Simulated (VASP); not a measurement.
# H2C7 in VASP: further runs

The runs below take H2C7 through single point, with PBE.

Everything below comes from runs of VASP 6.6.1. Logs are shortened: lines on timing, memory, paths and dates and some standing lists are left out, and cuts for length are marked.

## (1) The cell of the first run

The cell holds a slab with vacuum, 36 atoms: a = 5.051 Å, b = 5.051 Å, c = 18.860 Å, α = 90.00°, β = 90.00°, γ = 90.00°.

## (2) Single point, PBE

INCAR

```
  PREC = Accurate
  ENCUT = 520
  EDIFF = 1E-6
  ISMEAR = 0
  SIGMA = 0.05
  LREAL = Auto
  LASPH = True
  NELM = 80
  ALGO = Normal
  ISIF = 2
  LWAVE = False
  LCHARG = True
  LDIPOL = True
  IDIPOL = 3
  DIPOL = 0.5 0.5 0.348
  GGA = PE
  LELF = True
  LVHAR = True
  LVACPOTAV = True
  NBANDS = 84
```

KPOINTS

```
regular mesh
0
Gamma
  5 5 1
```

POSCAR

```
H2C7
1.0
    5.0508284795      0.0000000000      0.0000000000
    0.0000000000      5.0508284795      0.0000000000
    0.0000000000      0.0000000000     18.8596184069
C H
28 8
Direct
    0.5000000000      0.5000000000      0.2466861049
    0.5000000000      0.0000000000      0.2466861049
    0.0000000000      0.5000000000      0.2466861049
    0.0000000000      0.0000000000      0.2466861049
    0.7500000000      0.5000000000      0.2940289910
    0.7500000000      0.0000000000      0.2940289910
    0.2500000000      0.5000000000      0.2940289910
    0.2500000000      0.0000000000      0.2940289910
    0.7500000000      0.7500000000      0.3413718772
    0.7500000000      0.2500000000      0.3413718772
    0.2500000000      0.7500000000      0.3413718772
    0.2500000000      0.2500000000      0.3413718772
    0.0000155412      0.7500000000      0.3926998744
    0.0000279912      0.2500000000      0.3926997375
    0.4999897032      0.7500000000      0.3852974072
    0.4999924663      0.2500000000      0.3852982755
    0.0000214196     -0.0000067303      0.4431029175
    0.0000214196      0.5000067303      0.4431029175
    0.4999958529     -0.0000014655      0.4297102361
    0.4999958529      0.5000014655      0.4297102361
    0.2682693805     -0.0000021560      0.4859098158
    0.2682693805      0.5000021560      0.4859098158
    0.7317705420      0.0000017198      0.4858985520
    0.7317705420      0.4999982802      0.4858985520
    0.3633625373      0.2500000000      0.5219339643
    0.3633788418      0.7500000000      0.5219339643
    0.6366671064      0.2500000000      0.5219134759
    0.6366876204      0.7500000000      0.5219165364
    0.5000000000      0.6422973790      0.2067119476
    0.5000000000      0.3577026210      0.2067119476
    0.5000000000      0.1422973790      0.2067119476
    0.5000000000     -0.1422973790      0.2067119476
    0.0000000000      0.3577812996      0.2066501452
    0.0000000000      0.6422187004      0.2066501452
    0.0000000000     -0.1422187004      0.2066501452
    0.0000000000      0.1422187004      0.2066501452
```

Potentials or basis: VASP PAW PBE potentials, release 64 (C, H).

On the command line:

```console
$ cat potpaw_PBE.64/C/POTCAR potpaw_PBE.64/H/POTCAR > POTCAR
$ mpirun -np 1 vasp_std > vasp.out
```

OUTCAR:

```text
PREC = Accurate
   ENCUT = 520
   EDIFF = 1E-6
   ISMEAR = 0
   LREAL = Auto
   LASPH = True
   NELM = 80
   ISIF = 2
   GGA = PE

 ion  position               nearest neighbor table
   1  0.500  0.500  0.247-  29 1.04  30 1.04   5 1.55   7 1.55
   2  0.500  0.000  0.247-  31 1.04  32 1.04   6 1.55   8 1.55
   3  0.000  0.500  0.247-  33 1.04  34 1.04   5 1.55   7 1.55
   4  0.000  0.000  0.247-  35 1.04  36 1.04   6 1.55   8 1.55
   5  0.750  0.500  0.294-   1 1.55   3 1.55   9 1.55  10 1.55
   6  0.750  0.000  0.294-   2 1.55   4 1.55   9 1.55  10 1.55
[... 16 lines left out ...]
  23  0.732  0.000  0.486-  27 1.51  28 1.51  17 1.58  19 1.58
  24  0.732  0.500  0.486-  27 1.51  28 1.51  18 1.58  20 1.58
  25  0.363  0.250  0.522-  27 1.38  22 1.51  21 1.51
  26  0.363  0.750  0.522-  28 1.38  22 1.51  21 1.51
  27  0.637  0.250  0.522-  25 1.38  24 1.51  23 1.51
  28  0.637  0.750  0.522-  26 1.38  24 1.51  23 1.51
  29  0.500  0.642  0.207-   1 1.04
  30  0.500  0.358  0.207-   1 1.04
  31  0.500  0.142  0.207-   2 1.04
  32  0.500  0.858  0.207-   2 1.04
  33  0.000  0.358  0.207-   3 1.04
  34  0.000  0.642  0.207-   3 1.04
  35  0.000  0.858  0.207-   4 1.04
  36  0.000  0.142  0.207-   4 1.04

  LATTYP: Found a simple tetragonal cell.
 ALAT       =     5.0508284795
 C/A-ratio  =     3.7339653254

  Lattice vectors:

 A1 = (   5.0508284795,   0.0000000000,   0.0000000000)
 A2 = (   0.0000000000,   5.0508284795,   0.0000000000)
 A3 = (   0.0000000000,   0.0000000000,  18.8596184069)

Analysis of symmetry for initial positions (statically):
=====================================================================
 Subroutine PRICEL returns:
 Original cell was already a primitive cell.

 Routine SETGRP: Setting up the symmetry group for a
 simple tetragonal supercell.

 Subroutine GETGRP returns: Found  2 space group operations
 (whereof  1 operations were pure point group operations)
 out of a pool of 16 trial point group operations.

The static configuration has the point symmetry C_1 .
 The point group associated with its full space group is C_1h.

Analysis of symmetry for dynamics (positions and initial velocities):
=====================================================================
 Subroutine PRICEL returns:
 Original cell was already a primitive cell.

 Routine SETGRP: Setting up the symmetry group for a
 simple tetragonal supercell.

 Subroutine GETGRP returns: Found  2 space group operations
 (whereof  1 operations were pure point group operations)
 out of a pool of 16 trial point group operations.

The dynamic configuration has the point symmetry C_1 .
 The point group associated with its full space group is C_1h.

 Subroutine INISYM returns: Found  2 space group operations
 (whereof  1 operations are pure point group operations),
 and found     1 'primitive' translations

----------------------------------------------------------------------------------------

                                     Primitive cell

  volume of cell :     481.1252

  direct lattice vectors                    reciprocal lattice vectors
     5.050828479  0.000000000  0.000000000     0.197987321  0.000000000  0.000000000
     0.000000000  5.050828479  0.000000000     0.000000000  0.197987321  0.000000000
     0.000000000  0.000000000 18.859618407     0.000000000  0.000000000  0.053023342

  length of vectors
     5.050828479  5.050828479 18.859618407     0.197987321  0.197987321  0.053023342

  position of ions in fractional coordinates (direct lattice)
     0.500000000  0.500000000  0.246686105
     0.500000000  0.000000000  0.246686105
     0.000000000  0.500000000  0.246686105
     0.000000000  0.000000000  0.246686105
     0.750000000  0.500000000  0.294028991
     0.750000000  0.000000000  0.294028991
[... 28 lines left out ...]
     0.000000000  0.857781300  0.206650145
     0.000000000  0.142218700  0.206650145

  ion indices of the primitive-cell ions
   primitive index   ion index
                 1           1
                 2           2
                 3           3
                 4           4
                 5           5
                 6           6
[... 28 lines left out ...]
                35          35
                36          36

----------------------------------------------------------------------------------------

 KPOINTS: regular mesh

Automatic generation of k-mesh.
 Grid dimensions read from file:
 generate k-points for:    5    5    1

 Generating k-lattice:

  Cartesian coordinates                     Fractional coordinates (reciprocal lattice)
     0.039597464  0.000000000  0.000000000     0.200000000  0.000000000  0.000000000
     0.000000000  0.039597464  0.000000000     0.000000000  0.200000000  0.000000000
     0.000000000  0.000000000  0.053023342     0.000000000  0.000000000  1.000000000

  Length of vectors
     0.039597464  0.039597464  0.053023342

  Shift w.r.t. Gamma in fractional coordinates (k-lattice)
     0.000000000  0.000000000  0.000000000

 Subroutine IBZKPT returns following result:
 ===========================================

 Found      9 irreducible k-points:

 Following reciprocal coordinates:
            Coordinates               Weight
  0.000000  0.000000  0.000000      1.000000
  0.200000  0.000000  0.000000      2.000000
  0.000000  0.200000  0.000000      2.000000
  0.400000  0.000000  0.000000      2.000000
  0.000000  0.400000  0.000000      2.000000
  0.200000  0.200000  0.000000      4.000000
  0.400000  0.200000  0.000000      4.000000
 -0.200000  0.400000  0.000000      4.000000
  0.400000  0.400000  0.000000      4.000000
   k-points           NKPTS =      9   k-points in BZ     NKDIM =      9   number of bands    NBANDS=     84
   number of dos      NEDOS =    301   number of ions     NIONS =     36
   total plane-waves  NPLWV = 224000
   dimension x,y,z NGX =    40 NGY =   40 NGZ =  140
   dimension x,y,z NGXF=    80 NGYF=   80 NGZF=  280
   ions per type =              28   8
   NGX,Y,Z   is equivalent  to a cutoff of  13.17, 13.17, 12.34 a.u.
   NGXF,Y,Z  is equivalent  to a cutoff of  26.33, 26.33, 24.68 a.u.
 SYSTEM =  unknown system
   PREC   = accura    normal or accurate (medium, high low for compatibility)
   ISTART =      0    job   : 0-new  1-cont  2-samecut
   ICHARG =      2    charge: 1-file 2-atom 10-const
   ISPIN  =      1    spin polarized calculation?
   LNONCOLLINEAR =      F non collinear calculations
   LSORBIT =      F    spin-orbit coupling
   LASPH  =      T    aspherical Exc in radial PAW
   ENCUT  =  520.0 eV  38.22 Ry    6.18 a.u.   9.39  9.39 35.07*2*pi/ulx,y,z
   NELM   =     80;   NELMIN=  2; NELMDL= -5     # of ELM steps
   EDIFF  = 0.1E-05   stopping-criterion for ELM
   LREAL  =      T    real-space projection
   EDIFFG = 0.1E-04   stopping-criterion for IOM
   NSW    =      0    number of steps for IOM
[... 5 lines left out ...]
   TEBEG  =    0.0;   TEEND  =   0.0 temperature during run
   PSTRESS=    0.0 pullay stress
   NELECT =     120.0000    total number of electrons
   NUPDOWN=      -1.0000    fix difference up-down
   EMIN   =  10.00;   EMAX   =-10.00  energy-range for DOS
   EFERMI =   0.00;   METHOD = LEGACY
   ISMEAR =     0;   SIGMA  =   0.05  broadening in eV -4-tet -1-fermi 0-gaus
   EFERMI_NEDOS =   21; number of points for ismear=-14 and -15
   IALGO  =     38    algorithm
   IMIX   =      4    mixing-type and parameters
     AMIX     =   0.40;   BMIX     =  1.00
     AMIX_MAG =   1.60;   BMIX_MAG =  1.00
  volume/ion in A,a.u.               =      13.36        90.19
  Fermi-wavevector in a.u.,A,eV,Ry     =   1.030503  1.947368 14.448518  1.061936
  Thomas-Fermi vector in A             =   2.164604
   LORBIT       =      0    0 simple, 1 ext, 2 COOP (PROOUT), +10 PAW based schemes
   GGA     = PE    functional components
   LHFCALC =     F    Hartree Fock is set to
   AEXX    =    0.0000 exact exchange contribution
   IVDW    =     0    specifies the selected vdW correction
   LEPSILON=     F    determine dielectric tensor
   LRPA    =     F    only Hartree local field effects (RPA)
 non-spin polarized calculation
 Gauss-broadening in eV      SIGMA  =   0.05
  energy-cutoff  :      520.00
  volume of cell :      481.13
 maximum number of plane-waves:     12993
 NGX is ok and might be reduce to    40

 dipolmoment           0.000000      0.000000     -0.000233 electrons x Angstroem

 number of electron     120.0000011 magnetization

 dipolmoment           0.000000      0.000000      0.515450 electrons x Angstroem

 Free energy of the ion-electron system (eV)
  ---------------------------------------------------
  ext. energy  EPLUGINS =         0.00000000
  ---------------------------------------------------
  free energy    TOTEN  =      -267.86650263 eV

  energy without entropy =     -267.86650263  energy(sigma->0) =     -267.86650263

 E-fermi :   1.3042     XC(G=0):  -5.7153

 val. band max:        1.0170310175   @ k =   0.0000   0.0000   0.0000
 cond. band min:       2.3300669472   @ k =   0.4000   0.0000   0.0000
 fundamental gap:      1.3130359296
 Fermi energy:         1.3041659771

 k-point     1 :       0.0000    0.0000    0.0000
  band No.  band energies     occupation
      1     -20.1904      2.00000
      2     -18.7765      2.00000
      3     -16.4909      2.00000
      4     -15.8264      2.00000
      5     -15.7806      2.00000
      6     -15.5731      2.00000
[... 64 lines left out ...]
     71       6.2034      0.00000
     72       6.3182      0.00000

 k-point     2 :       0.2000    0.0000    0.0000
  band No.  band energies     occupation
      1     -20.0412      2.00000
      2     -18.6592      2.00000
      3     -17.0160      2.00000
      4     -16.4185      2.00000
      5     -15.6837      2.00000
      6     -15.6323      2.00000
[... 64 lines left out ...]
     71       6.4496      0.00000
     72       6.8125      0.00000

 k-point     3 :       0.0000    0.2000    0.0000
  band No.  band energies     occupation
      1     -20.0073      2.00000
      2     -18.5970      2.00000
      3     -17.3174      2.00000
      4     -16.3175      2.00000
      5     -16.0271      2.00000
      6     -15.4015      2.00000
[... 439 lines left out ...]
     71       6.9322      0.00000
     72       7.0993      0.00000

 k-point     9 :       0.4000    0.4000    0.0000
  band No.  band energies     occupation
      1     -18.9574      2.00000
      2     -18.0582      2.00000
      3     -17.7373      2.00000
      4     -17.2572      2.00000
      5     -16.8570      2.00000
      6     -16.3858      2.00000
[... 64 lines left out ...]
     71       6.5881      0.00000
     72       6.7746      0.00000
 [bands above 72 left out]

------------------------ aborting loop because EDIFF is reached ----------------------------------------

  FORCE on cell =-STRESS in cart. coord.  units (eV):
  Direction    XX          YY          ZZ          XY          YZ          ZX
  --------------------------------------------------------------------------------------
  -------------------------------------------------------------------------------------
  Total       -4.9785781     69.9312791     -6.3479205      0.0000000      0.0000000     -0.0042367
  in kB      -16.5789782    232.8755598    -21.1389749      0.0000000      0.0000000     -0.0141085
  external PRESSURE =      65.0525356 kB  Pullay stress =       0.0000000 kB

 VOLUME and BASIS-vectors are now :
 -----------------------------------------------------------------------------
  energy-cutoff  :      520.00
  volume of cell :      481.13
      direct lattice vectors                 reciprocal lattice vectors
     5.050828479  0.000000000  0.000000000     0.197987321  0.000000000  0.000000000
     0.000000000  5.050828479  0.000000000     0.000000000  0.197987321  0.000000000
     0.000000000  0.000000000 18.859618407     0.000000000  0.000000000  0.053023342

 POSITION                                       TOTAL-FORCE (eV/Angst)
 -----------------------------------------------------------------------------------
      2.52541      2.52541      4.65241        -0.000002      0.000013      1.843319
      2.52541      0.00000      4.65241        -0.000002     -0.000013      1.843319
      0.00000      2.52541      4.65241         0.000100     -0.000006      1.669282
      0.00000      0.00000      4.65241         0.000100      0.000006      1.669282
      3.78812      2.52541      5.54527         0.621564     -0.000036     -1.629768
      3.78812      0.00000      5.54527         0.621564      0.000036     -1.629768
[... 28 lines left out ...]
      0.00000      4.33251      3.89734         0.000058     -0.025628     -0.010673
      0.00000      0.71832      3.89734         0.000061      0.025627     -0.010673
 -----------------------------------------------------------------------------------
    total drift:                               -0.002115      0.000000     -0.035457

  FREE ENERGIE OF THE ION-ELECTRON SYSTEM (eV)
  ---------------------------------------------------
  free  energy   TOTEN  =      -267.8665026307 eV

  energy  without entropy=     -267.8665026307  energy(sigma->0) =     -267.86650263

 vacuum level on the upper side and lower side of the slab         6.670         3.013
```

It took 11 min on 1 thread of Intel Xeon Platinum 8488C (Sapphire Rapids), shared host; peak memory 0.63 GiB.

Results:

```yaml
Free_energy: -267.8665 eV
Largest_force: 1.843 eV/Å
Band_gap_on_the_k_mesh: 1.31 eV
```

Forces on the atoms (eV/Å):
```
C    0.000  0.000  1.843
C    0.000  0.000  1.843
C    0.000  0.000  1.669
C    0.000  0.000  1.669
C    0.622  0.000 -1.630
C    0.622  0.000 -1.630
C   -0.621  0.000 -1.630
C   -0.621  0.000 -1.630
C    0.684  0.000 -0.133
C    0.684  0.000 -0.132
C   -0.684  0.000 -0.134
C   -0.683  0.000 -0.134
C   -0.001  0.000  0.003
C   -0.003  0.000  0.003
C    0.002  0.000 -0.003
C    0.002  0.000 -0.004
C    0.000  0.001  0.013
C    0.000 -0.001  0.013
C    0.000  0.000 -0.010
C    0.000  0.000 -0.010
C   -0.034  0.000 -0.006
C   -0.034  0.000 -0.006
C    0.034  0.000 -0.004
C    0.034  0.000 -0.004
C   -0.058  0.000  0.030
C   -0.058  0.000  0.030
C    0.058  0.000  0.035
C    0.055  0.000  0.035
H    0.000  0.025 -0.011
H    0.000 -0.025 -0.011
H    0.000  0.025 -0.011
H    0.000 -0.025 -0.011
H    0.000 -0.026 -0.011
H    0.000  0.026 -0.011
H    0.000 -0.026 -0.011
H    0.000  0.026 -0.011
```

(Part 1 of 2 ends here.)
